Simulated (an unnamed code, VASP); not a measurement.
# One calculation of Zr2HS4, two programs

File INCAR:

```
SYSTEM = Zr2HS4
ALGO = Normal ; DIPOL = 0.5 0.5 0.276
EDIFF = 1E-6 ; ENCUT = 400
GGA = PE ; GGA_COMPAT = .FALSE.
IDIPOL = 3 ; ISIF = 2
ISMEAR = 0 ; IVDW = 12
LASPH = .TRUE. ; LCHARG = .FALSE.
LDIPOL = .TRUE. ; LREAL = .FALSE.
LWAVE = .FALSE. ; NBANDS = 62
NELM = 120 ; NELMDL = -8
PREC = Accurate ; SIGMA = 0.05
```

Contents of KPOINTS:

```
k-points
0
G
  6 6 1
  0 0 0
```

POSCAR

```
Zr2HS4
1.0
    7.2976778227      0.0000000000      0.0000000000
   -3.6488389114      6.3199743831      0.0000000000
    0.0000000000      0.0000000000     20.9171506047
S Zr H
8 4 2
Direct
    0.3333333333      0.1666666667      0.1912306354
    0.3333333333      0.6666666667      0.1912306354
    0.8333333333      0.1666666667      0.1912306354
    0.8333333333      0.6666666667      0.1912306354
    0.1666666667      0.3333333333      0.3306927762
    0.1666666667      0.8333333333      0.3306927762
    0.6666666667      0.3333333333      0.3306927762
    0.6666666667      0.8333333333      0.3306927762
    0.0000000000      0.0000000000      0.2609617058
    0.0000000000      0.5000000000      0.2609617058
    0.5000000000      0.0000000000      0.2609617058
    0.5000000000      0.5000000000      0.2609617058
    0.3869988249      0.7739976498      0.3675046736
    0.4463345084      0.8926690169      0.3675046736
```

Input for the unnamed code:

```yaml
crystal:
  lattice:
    - [7.2976778227, 0.0, 0.0]
    - [-3.6488389114, 6.3199743831, 0.0]
    - [0.0, 0.0, 20.9171506047]
  atoms:
    - { symbol: S, position: [0.3333333333, 0.1666666667, 0.1912306354] }
    - { symbol: S, position: [0.3333333333, 0.6666666667, 0.1912306354] }
    - { symbol: S, position: [0.8333333333, 0.1666666667, 0.1912306354] }
    - { symbol: S, position: [0.8333333333, 0.6666666667, 0.1912306354] }
    - { symbol: Zr, position: [0.0, 0.0, 0.2609617058] }
    - { symbol: Zr, position: [0.0, 0.5, 0.2609617058] }
    - { symbol: Zr, position: [0.5, 0.0, 0.2609617058] }
    - { symbol: Zr, position: [0.5, 0.5, 0.2609617058] }
    - { symbol: S, position: [0.1666666667, 0.3333333333, 0.3306927762] }
    - { symbol: S, position: [0.1666666667, 0.8333333333, 0.3306927762] }
    - { symbol: S, position: [0.6666666667, 0.3333333333, 0.3306927762] }
    - { symbol: S, position: [0.6666666667, 0.8333333333, 0.3306927762] }
    - { symbol: H, position: [0.3869988249, 0.7739976498, 0.3675046736] }
    - { symbol: H, position: [0.4463345084, 0.8926690169, 0.3675046736] }
basis:
  ecutwfc: 420
kpoints:
  mp_grid: { grid: [6, 6, 1] }
hamiltonian:
  xc: pbe
  pseudopotentials: { kind: paw, paw: { folder: soft_1 } }
  dispersion: d3bj
scf:
  occupations: { method: gaussian, width: 0.05 }
output:
  forces: true
  eigenvalues: true
efield:
  axis: 3
  dipole_correction: true
  ramp_width: 0.04
```

Alike in both runs: task single point; functional PBE; dispersion D3(BJ); k mesh 6 × 6 × 1; occupations gaussian, width 0.05 eV; no spin polarisation.

```csv
,VASP,unnamed code
version,VASP 6.6.1,unnamed code
potentials or method,"VASP PAW PBE potentials, release 64 (S, Zr_sv, H)","scalar-relativistic, plane waves, PAW"
plane-wave cutoff (eV),400,420
valence electrons in the cell,98,98
```

|  | VASP | unnamed code | unnamed code less VASP |
| --- | --- | --- | --- |
| gap on the k mesh at the Fermi level (eV) | 0.71 | 0.71 | +0.001 |
| least direct gap on the mesh (eV) | 0.85 | 0.85 | -0.001 |
| rms of the force components (eV/Å) | 0.704 | 0.703 | -0.0006 |

Time and hardware:

|  | unnamed code | VASP |
| --- | --- | --- |
| wall time | 91 s | not given |
| run on | 2 threads | 1 core |
| processor | Arm Neoverse N1 | Intel Xeon Platinum 8488C (Sapphire Rapids) |
| launch command | `dft run input.yaml --threads 2 --pin off --max-ram 6144MiB --backend cpu --events-out ev --progress --plain --runs-dir out` | `mpirun -np 1 vasp_std > vasp.out` |

Each time is that of a single run on a shared host, so it is rough. A time includes anything else that the run computed. The unnamed code was a development build. These times show the scale of the cost.
